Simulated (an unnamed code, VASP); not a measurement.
NaWF3 in VASP and in the unnamed code

```
Na W F
1.0
     4.67725    0.00000    0.00000
    -2.33863    4.05062    0.00000
     0.00000    0.00000    6.00634
Na W F
1 1 3
Direct
  0.00000 0.00000 0.50000
  0.00000 0.00000 0.00000
  0.50000 0.00000 0.50000
  0.00000 0.50000 0.50000
  0.50000 0.50000 0.50000
```

Alike in both runs: functional PBE; k mesh 6 × 6 × 4; occupations gaussian, width 0.1 eV; collinear spin.

The unnamed code relaxed the structure, and its values are those at the end. VASP's run is a single point on that final structure, the one shown.

```csv
,VASP,unnamed code
version,VASP 6.6.1,unnamed code
potentials or method,"VASP PAW PBE potentials, release 64 (Na_pv, W_sv, F)","scalar-relativistic, plane waves, PAW"
plane-wave cutoff (eV),520,420
valence electrons in the cell,42,44
```

|  | VASP | unnamed code | unnamed code less VASP |
| --- | --- | --- | --- |
| gap on the k mesh at the Fermi level (eV) | none | none | - |
| pressure (GPa) | -0.9 | 0.2 | +1.09 |
| net moment per atom (μB) | 0.51 | 1.36 | +0.843 |
| size of the moment on the site where the two differ most (μB) | 0.92 | 3.73 | +2.804 |

The net moments are unlike, so the other rows may belong to different states. Site moments also hang on the region over which each program counts them. A gap of «none» marks a metal or a gap that the smearing closes. VASP's potentials hold 42 valence electrons a cell and the unnamed code's 44, so a difference there can come from the potentials and not from the codes. The unnamed code's warnings: no starting moments.

Neither program's run includes spin-orbit coupling.

Run times:

- unnamed code: 56 s of wall time on 1 thread of an AMD EPYC 7B13 (Zen 3), started by `dft run input.yaml --threads 1 --pin off --max-ram 2560MiB --backend cpu --events-out ev --progress --plain --runs-dir out`.

Each run was timed once on a shared host, so it is rough. The unnamed code's time covers its whole relaxation, of 10 steps. The unnamed code was a development build. These times show the scale of the cost.
